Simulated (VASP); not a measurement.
# SiGe3 (R3m) in VASP: notebook

The runs below take SiGe3 through single point, with r2SCAN, PBE.

Everything below comes from runs of VASP 6.6.1. Logs are shortened: lines on timing, memory, paths and dates and some standing lists are left out, and cuts for length are marked.

## Step 1: The cell of the first run

The structure is trigonal, space group R3m (No. 160). The conventional cell has a = 4.046 Å, b = 4.046 Å, c = 19.782 Å, α = 90.00°, β = 90.00°, γ = 120.00°. Si (site symmetry 3m) has 4 Ge at 2.45 to 2.47 Å within 3.2 Å. Ge (site symmetry 3m) has 4 Ge at 2.49 to 2.51 Å within 3.3 Å. Ge (site symmetry 3m) has 3 Si at 2.47 Å and 1 Ge at 2.51 Å within 3.3 Å. Ge (site symmetry 3m) has 1 Si at 2.45 Å and 3 Ge at 2.49 Å within 3.2 Å.

## Step 2: Single point, r2SCAN (23.37 Å³/atom)

The input, POSCAR:

```
SiGe3
1.0
    2.0227993374      1.1678637420      6.5940324842
   -2.0227993374      1.1678637420      6.5940324842
    0.0000000000     -2.3357274839      6.5940324842
Si Ge
1 3
Direct
    1.0000856422      0.0000856422      0.0000856422
    0.5000462098      0.5000462098      0.5000462098
    0.3734068851      0.3734068851      0.3734068851
    0.8764612630      0.8764612630      0.8764612630
```

The input, INCAR.step1:

```
ALGO     = Normal         # electronic algorithm
EDIFF    = 1E-4           # SCF threshold, eV
ENCUT    = 520            # plane-wave cutoff, eV
GGA      = PE             # functional
ISMEAR   = 0              # smearing method
LASPH    = True           # aspherical terms in the spheres
LCHARG   = False          # write CHGCAR
LREAL    = False          # projectors in reciprocal space
LWAVE    = True           # write WAVECAR
NBANDS   = 31             # bands
NELM     = 60             # most SCF steps
PREC     = Accurate       # precision mode
SIGMA    = 0.01           # smearing width, eV
```

The input, INCAR.step2:

```
ALGO     = Normal         # electronic algorithm
EDIFF    = 1E-6           # SCF threshold, eV
ENCUT    = 520            # plane-wave cutoff, eV
ISIF     = 2              # what is computed and relaxed
ISMEAR   = 0              # smearing method
ISTART   = 1            
LASPH    = True           # aspherical terms in the spheres
LCHARG   = False          # write CHGCAR
LMIXTAU  = True         
LREAL    = False          # projectors in reciprocal space
LWAVE    = False          # write WAVECAR
METAGGA  = R2SCAN         # meta-GGA
NBANDS   = 31             # bands
NELM     = 60             # most SCF steps
PREC     = Accurate       # precision mode
SIGMA    = 0.01           # smearing width, eV
```

The input, KPOINTS:

```
k-points
0
Gamma
  6 6 6
```

Potentials or basis: VASP PAW PBE potentials, release 64 (Si, Ge_d).

Started as:

```console
$ cat potpaw_PBE.64/Si/POTCAR potpaw_PBE.64/Ge_d/POTCAR > POTCAR
$ cp INCAR.step1 INCAR
$ mpirun -np 1 vasp_std > vasp.out
$ cp INCAR.step2 INCAR
$ mpirun -np 1 vasp_std > vasp.out
```

OUTCAR:

```text
EDIFF = 1E-6
   ENCUT = 520
   ISIF = 2
   ISMEAR = 0
   ISTART = 1
   LASPH = True
   LREAL = False
   METAGGA = R2SCAN
   NELM = 60
   PREC = Accurate

 ion  position               nearest neighbor table
   1  0.000  0.000  0.000-   4 2.45   3 2.47   3 2.47   3 2.47
   2  0.500  0.500  0.500-   4 2.49   4 2.49   4 2.49   3 2.51
   3  0.373  0.373  0.373-   1 2.47   1 2.47   1 2.47   2 2.51
   4  0.876  0.876  0.876-   1 2.45   2 2.49   2 2.49   2 2.49

  LATTYP: Found a trigonal (rhomboedric) cell.
 ALAT       =     6.9954904962
 COS(alpha) =     0.8327757491

  Lattice vectors:

 A1 = (   2.0227993374,   1.1678637420,   6.5940324842)
 A2 = (  -2.0227993374,   1.1678637420,   6.5940324842)
 A3 = (   0.0000000000,  -2.3357274839,   6.5940324842)

Analysis of symmetry for initial positions (statically):
=====================================================================
 Subroutine PRICEL returns:
 Original cell was already a primitive cell.

 Routine SETGRP: Setting up the symmetry group for a
 trigonal (rhombohedral) supercell.

 Subroutine GETGRP returns: Found  6 space group operations
 (whereof  6 operations were pure point group operations)
 out of a pool of 12 trial point group operations.

The static configuration has the point symmetry C_3v.

Analysis of symmetry for dynamics (positions and initial velocities):
=====================================================================
 Subroutine PRICEL returns:
 Original cell was already a primitive cell.

 Routine SETGRP: Setting up the symmetry group for a
 trigonal (rhombohedral) supercell.

 Subroutine GETGRP returns: Found  6 space group operations
 (whereof  6 operations were pure point group operations)
 out of a pool of 12 trial point group operations.

The dynamic configuration has the point symmetry C_3v.

 Subroutine INISYM returns: Found  6 space group operations
 (whereof  6 operations are pure point group operations),
 and found     1 'primitive' translations

----------------------------------------------------------------------------------------

                                     Primitive cell

  volume of cell :      93.4646

  direct lattice vectors                    reciprocal lattice vectors
     2.022799337  1.167863742  6.594032484     0.247182205  0.142710712  0.050550757
    -2.022799337  1.167863742  6.594032484    -0.247182205  0.142710712  0.050550757
     0.000000000 -2.335727484  6.594032484     0.000000000 -0.285421425  0.050550757

  length of vectors
     6.995490496  6.995490496  6.995490496     0.289863362  0.289863362  0.289863362

  position of ions in fractional coordinates (direct lattice)
     0.000085642  0.000085642  0.000085642
     0.500046210  0.500046210  0.500046210
     0.373406885  0.373406885  0.373406885
     0.876461263  0.876461263  0.876461263

  ion indices of the primitive-cell ions
   primitive index   ion index
                 1           1
                 2           2
                 3           3
                 4           4

----------------------------------------------------------------------------------------

 KPOINTS: k-points

Automatic generation of k-mesh.
 Grid dimensions read from file:
 generate k-points for:    6    6    6

 Generating k-lattice:

  Cartesian coordinates                     Fractional coordinates (reciprocal lattice)
     0.041197034  0.023785119  0.008425126     0.166666667  0.000000000  0.000000000
    -0.041197034  0.023785119  0.008425126     0.000000000  0.166666667  0.000000000
     0.000000000 -0.047570237  0.008425126     0.000000000  0.000000000  0.166666667

  Length of vectors
     0.048310560  0.048310560  0.048310560

  Shift w.r.t. Gamma in fractional coordinates (k-lattice)
     0.000000000  0.000000000  0.000000000

 Subroutine IBZKPT returns following result:
 ===========================================

 Found     32 irreducible k-points:

 Following reciprocal coordinates:
            Coordinates               Weight
  0.000000  0.000000  0.000000      1.000000
  0.166667  0.000000 -0.000000      6.000000
  0.333333  0.000000  0.000000      6.000000
  0.500000  0.000000  0.000000      3.000000
  0.166667  0.166667 -0.000000      6.000000
  0.333333  0.166667  0.000000     12.000000
[... 16 lines left out ...]
  0.500000  0.500000  0.166667      6.000000
 -0.333333  0.500000  0.166667     12.000000
 [... further k-points ...]
   k-points           NKPTS =     32   k-points in BZ     NKDIM =     32   number of bands    NBANDS=     31
   number of dos      NEDOS =    301   number of ions     NIONS =      4
   total plane-waves  NPLWV = 157464
   dimension x,y,z NGX =    54 NGY =   54 NGZ =   54
   dimension x,y,z NGXF=   108 NGYF=  108 NGZF=  108
   ions per type =               1   3
   NGX,Y,Z   is equivalent  to a cutoff of  12.83, 12.83, 12.83 a.u.
   NGXF,Y,Z  is equivalent  to a cutoff of  25.67, 25.67, 25.67 a.u.
 SYSTEM =  unknown system
   PREC   = accura    normal or accurate (medium, high low for compatibility)
   ISTART =      1    job   : 0-new  1-cont  2-samecut
   ICHARG =      0    charge: 1-file 2-atom 10-const
   ISPIN  =      1    spin polarized calculation?
   LNONCOLLINEAR =      F non collinear calculations
   LSORBIT =      F    spin-orbit coupling
   LASPH  =      T    aspherical Exc in radial PAW
   ENCUT  =  520.0 eV  38.22 Ry    6.18 a.u.  13.01 13.01 13.01*2*pi/ulx,y,z
   NELM   =     60;   NELMIN=  2; NELMDL=  0     # of ELM steps
   EDIFF  = 0.1E-05   stopping-criterion for ELM
   LREAL  =      F    real-space projection
   EDIFFG = 0.1E-04   stopping-criterion for IOM
   NSW    =      0    number of steps for IOM
   IBRION =     -1    ionic relax: 0-MD 1-quasi-New 2-CG
   NFREE  =      0    steps in history (QN), initial steepest desc. (CG)
   ISIF   =      2    stress and relaxation
   ISYM   =      2    0-nonsym 1-usesym 2-fastsym
   POTIM  = 0.5000    time-step for ionic-motion
   TEBEG  =    0.0;   TEEND  =   0.0 temperature during run
   PSTRESS=    0.0 pullay stress
   NELECT =      46.0000    total number of electrons
   NUPDOWN=      -1.0000    fix difference up-down
   EMIN   =  10.00;   EMAX   =-10.00  energy-range for DOS
   EFERMI =   0.00;   METHOD = LEGACY
   ISMEAR =     0;   SIGMA  =   0.01  broadening in eV -4-tet -1-fermi 0-gaus
   EFERMI_NEDOS =   21; number of points for ismear=-14 and -15
   IALGO  =     38    algorithm
   IMIX   =      4    mixing-type and parameters
     AMIX     =   0.40;   BMIX     =  1.00
     AMIX_MAG =   1.60;   BMIX_MAG =  1.00
  volume/ion in A,a.u.               =      23.37       157.68
  Fermi-wavevector in a.u.,A,eV,Ry     =   1.292543  2.442552 22.730811  1.670667
  Thomas-Fermi vector in A             =   2.424244
   LORBIT       =      0    0 simple, 1 ext, 2 COOP (PROOUT), +10 PAW based schemes
   METAGGA = R2SCAN    functional components
   LHFCALC =     F    Hartree Fock is set to
   AEXX    =    0.0000 exact exchange contribution
   IVDW    =     0    specifies the selected vdW correction
   LEPSILON=     F    determine dielectric tensor
   LRPA    =     F    only Hartree local field effects (RPA)
 non-spin polarized calculation
 Gauss-broadening in eV      SIGMA  =   0.01
  energy-cutoff  :      520.00
  volume of cell :       93.46
 maximum number of plane-waves:      2550
 NGX is ok and might be reduce to    54
   NGX = 27   NGY = 27   NGZ = 27

 number of electron      46.0000019 magnetization

 Free energy of the ion-electron system (eV)
  ---------------------------------------------------
  ext. energy  EPLUGINS =         0.00000000
  ---------------------------------------------------
  free energy    TOTEN  =       -50.24761401 eV

  energy without entropy =      -50.24761401  energy(sigma->0) =      -50.24761401

 E-fermi :   4.6008     XC(G=0): -10.3037

 val. band max:        4.4497746994   @ k =   0.0000   0.0000   0.0000
 cond. band min:       4.8320102717   @ k =   0.0000   0.0000   0.0000
 fundamental gap:      0.3822355723
 Fermi energy:         4.6007558079

 k-point     1 :       0.0000    0.0000    0.0000
  band No.  band energies     occupation
      1     -20.8397      2.00000
      2     -20.8397      2.00000
      3     -20.8391      2.00000
      4     -20.7776      2.00000
      5     -20.7776      2.00000
      6     -20.7288      2.00000
[... 23 lines left out ...]
     30       8.3161      0.00000
     31      11.6659      0.00000

 k-point     2 :       0.1667    0.0000   -0.0000
  band No.  band energies     occupation
      1     -20.8523      2.00000
      2     -20.8449      2.00000
      3     -20.8271      2.00000
      4     -20.7700      2.00000
      5     -20.7684      2.00000
      6     -20.7284      2.00000
[... 23 lines left out ...]
     30       9.2896      0.00000
     31      12.0058      0.00000

 k-point     3 :       0.3333    0.0000    0.0000
  band No.  band energies     occupation
      1     -20.8566      2.00000
      2     -20.8509      2.00000
      3     -20.8177      2.00000
      4     -20.7654      2.00000
      5     -20.7569      2.00000
      6     -20.7290      2.00000
[... 23 lines left out ...]
     30      11.0511      0.00000
     31      11.1675      0.00000

 k-point     4 :       0.5000    0.0000    0.0000
  band No.  band energies     occupation
      1     -20.8561      2.00000
      2     -20.8526      2.00000
      3     -20.8102      2.00000
      4     -20.7713      2.00000
      5     -20.7534      2.00000
      6     -20.7306      2.00000
[... 635 lines left out ...]
     30      11.3269      0.00000
     31      11.5824      0.00000

 k-point    23 :       0.5000    0.5000    0.1667
  band No.  band energies     occupation
      1     -20.8555      2.00000
      2     -20.8509      2.00000
      3     -20.8190      2.00000
      4     -20.7661      2.00000
      5     -20.7573      2.00000
      6     -20.7273      2.00000
[... 23 lines left out ...]
     30      12.1218      0.00000
     31      12.1386      0.00000

 k-point    24 :      -0.3333    0.5000    0.1667
  band No.  band energies     occupation
      1     -20.8621      2.00000
      2     -20.8547      2.00000
      3     -20.8078      2.00000
      4     -20.7605      2.00000
      5     -20.7515      2.00000
      6     -20.7246      2.00000
[... 23 lines left out ...]
     30      11.7530      0.00000
     31      12.2547      0.00000

 [... further k-points ...]

------------------------ aborting loop because EDIFF is reached ----------------------------------------

  FORCE on cell =-STRESS in cart. coord.  units (eV):
  Direction    XX          YY          ZZ          XY          YZ          ZX
  --------------------------------------------------------------------------------------
  -------------------------------------------------------------------------------------
  Total       -2.3209683     -2.3209683     -2.3159411     -0.0000000     -0.0000000      0.0000000
  in kB      -39.7862019    -39.7862019    -39.7000252     -0.0000000     -0.0000000      0.0000000
  external PRESSURE =     -39.7574764 kB  Pullay stress =       0.0000000 kB

 VOLUME and BASIS-vectors are now :
 -----------------------------------------------------------------------------
  energy-cutoff  :      520.00
  volume of cell :       93.46
      direct lattice vectors                 reciprocal lattice vectors
     2.022799337  1.167863742  6.594032484     0.247182205  0.142710712  0.050550757
    -2.022799337  1.167863742  6.594032484    -0.247182205  0.142710712  0.050550757
     0.000000000 -2.335727484  6.594032484     0.000000000 -0.285421425  0.050550757

 POSITION                                       TOTAL-FORCE (eV/Angst)
 -----------------------------------------------------------------------------------
      0.00000      0.00000      0.00169         0.000000     -0.000000     -0.027402
      0.00000      0.00000      9.89196         0.000000      0.000000      0.029704
      0.00000      0.00000      7.38677         0.000000     -0.000000     -0.009957
      0.00000      0.00000     17.33824         0.000000      0.000000      0.007655
 -----------------------------------------------------------------------------------
    total drift:                               -0.000000     -0.000000     -0.003428

  FREE ENERGIE OF THE ION-ELECTRON SYSTEM (eV)
  ---------------------------------------------------
  free  energy   TOTEN  =       -50.2476140098 eV

  energy  without entropy=      -50.2476140098  energy(sigma->0) =      -50.24761401
```

It took 8.1 min on 1 thread of AMD EPYC 9R45 (Zen 5), shared host; peak memory 0.44 GiB.

Results:

| Property | Result |
| --- | --- |
| Free energy | -50.2476 eV |
| Pressure | -4.0 GPa |
| Largest force | 0.030 eV/Å |
| Band gap on the k mesh | 0.38 eV |

Forces in eV/Å, atoms in the order of the input:
```
Si   0.000  0.000 -0.027
Ge   0.000  0.000  0.030
Ge   0.000  0.000 -0.010
Ge   0.000  0.000  0.008
```

Levels at points of the mesh, in eV from the valence-band top:
| k point | band 20 | band 21 | band 22 | band 23 | band 24 | band 25 | band 26 | band 27 |
| --- | --- | --- | --- | --- | --- | --- | --- | --- |
| (0.00, 0.00, 0.00) | -1.41 | -0.03 | 0.00 | 0.00 | 0.38 | 0.80 | 2.63 | 2.63 |
| (0.50, 0.00, 0.00) | -3.63 | -3.56 | -2.47 | -2.22 | 1.51 | 1.86 | 4.43 | 4.59 |
| (0.50, 0.50, 0.00) | -3.02 | -2.99 | -1.36 | -1.36 | 0.50 | 0.97 | 1.16 | 3.85 |
| (0.50, 0.50, 0.50) | -1.05 | -1.05 | -0.70 | -0.70 | 1.00 | 1.08 | 3.51 | 3.51 |

Caveat: the cell stands under tension; the PAW data sets were made with another functional, which shifts forces and pressure a little.

(Part 1 of 2 ends here.)
